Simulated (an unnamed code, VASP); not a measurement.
One calculation of AlAs, two programs

```
As Al
1.0
     0.00000    2.83040    2.83040
     2.83040    0.00000    2.83040
     2.83040    2.83040    0.00000
As Al
1 1
Direct
  0.75000 0.75000 0.75000
  0.00000 0.00000 0.00000
```

Alike in both runs: functional PBEsol; k mesh 6 × 6 × 6; occupations fermi-dirac, width 0.05 eV; no spin polarisation.

|  | VASP | unnamed code |
| --- | --- | --- |
| version | VASP 6.6.1 | unnamed code |
| potentials or method | VASP PAW PBE potentials, release 64 (As, Al), cutoff 500 eV | all-electron LAPW, scalar-relativistic |
| task | single point | band structure |

|  | VASP | unnamed code | unnamed code less VASP |
| --- | --- | --- | --- |
| gap on the k mesh at the Fermi level (eV) | 1.31 | 1.33 | +0.011 |
| least direct gap on the mesh (eV) | 1.98 | 1.96 | -0.017 |
| pressure (GPa) | 0.8 | 0.5 | -0.30 |

VASP's potentials were made for PBE, not for PBEsol. The unnamed code ran all-electron here, and VASP with PAW potentials.

How long it took:

- unnamed code: 12 s of wall time on 1 thread of an Arm Neoverse V1, started by `dft run input.yaml --threads 1 --pin off --max-ram 3072MiB --backend cpu --events-out ev --progress --plain --runs-dir out`.

Each run was timed once on a host shared with other jobs, which can slow it. A time includes anything else that the run computed. The unnamed code was a development build. These times show the scale of the cost.
